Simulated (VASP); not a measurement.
Set up this calculation in VASP 6.6.1, as the native input.

```
Task                   : relaxation of the atoms
Functional             : PBE
Dispersion             : D3(BJ)
Potentials or basis    : VASP PAW PBE potentials, release 64 (O, C, H)
Cutoff                 : 520 eV
k mesh                 : 1 × 1 × 1
Occupations            : fermi-dirac, width 0.05 eV
Spin                   : no spin polarisation
Dipole correction      : no
Further INCAR settings : LREAL = Auto; ALGO = Normal; EDIFF = 1e-07; IBRION = 2; EDIFFG = -0.3; NSW = 35
```

The structure of H6C3O2 lies in POSCAR:

```
H6C3O2
1.0
    7.9973950000      0.0000000000      0.0000000000
    0.0000000000      7.9973950000      0.0000000000
    0.0000000000      0.0000000000      7.9973950000
O C H
6 9 18
Direct
    0.4247926000      0.6944462000      0.4106916000
    0.9921455000      0.7147362000      0.4051518000
    0.5520158000      0.4360447000      0.6423324000
    0.8050739000      0.1118109000      0.8704445000
    0.6077487000      0.8265706000      0.9538414000
    0.4703356000      0.2751041000      0.0008349000
    0.4746199000      0.8288304000      0.4228517000
    0.9107432000      0.7331026000      0.2879934000
    0.4583100000      0.3594668000      0.5645841000
    1.0958266000      0.0768442000      0.8296983000
    0.9309749000      0.1118634000      0.7440317000
    0.3788720000      0.6704280000      0.8506185000
    0.5453393000      0.6600349000      0.9396230000
    0.4480829000      0.0993811000      0.2375758000
    0.4739635000      0.2773230000      0.1791973000
    0.6986082000      0.1342387000      0.8164689000
    0.9359252000      0.2332118000      0.6796576000
    0.9054969000      0.0156160000      0.6492622000
    1.1980312000      0.0752334000      0.7389151000
    1.1213814000      0.1731495000      0.9230167000
    1.0909893000     -0.0441881000      0.8926573000
    0.7148023000      0.8210864000      1.0109447000
    0.5292498000      0.6028366000      1.0635723000
    0.6322528000      0.5809027000      0.8683623000
    0.3242152000      0.5460022000      0.8357592000
    0.2924239000      0.7482049000      0.9221276000
    0.3953047000      0.7262971000      0.7271491000
    0.4868854000      0.3890518000     -0.0378091000
    0.3749945000      0.3584601000      0.2293555000
    0.5942610000      0.3252415000      0.2253089000
    0.4495845000      0.0926602000      0.3741134000
    0.3280813000      0.0524077000      0.1925292000
    0.5470877000      0.0192284000      0.1884874000
```

The input as run:

INCAR

```
SYSTEM = H6C3O2
PREC = Accurate
ENCUT = 520
EDIFF = 1E-7
ISMEAR = -1
SIGMA = 0.05
LREAL = Auto
LASPH = .TRUE.
NELM = 120
ALGO = Normal
ISIF = 2
LWAVE = .FALSE.
LCHARG = .FALSE.
GGA = PE
IVDW = 12
IBRION = 2
NSW = 35
EDIFFG = -0.3
GGA_COMPAT = .FALSE.
NELMIN = 4
```

KPOINTS

```
Automatic mesh
0
G
  1 1 1
  0 0 0
```

Potentials or basis: VASP PAW PBE potentials, release 64 (O, C, H).

Command:

```bash
$ cat potpaw_PBE.64/O/POTCAR potpaw_PBE.64/C/POTCAR potpaw_PBE.64/H/POTCAR > POTCAR
$ mpirun -np 1 vasp_gam > vasp.out
```

It gave:

| Item | Value |
| --- | --- |
| Energy gained by relaxing | 18.0 meV/atom |
| Ionic steps | 28 |
| Pressure after relaxing | 0.1 GPa |
| Largest force after relaxing | 0.262 eV/Å |
| Band gap on the k mesh | 3.20 eV |
| Dispersion energy per atom | -0.036 eV |

Caveat: the k points lie up to 0.79 Å⁻¹ apart; the relaxation stopped at a loose force limit of 0.3 eV/Å, so its end isn't a converged minimum.

It took 41 min on 1 thread of Intel Xeon 8259CL (shared host), peak memory 0.53 GiB.
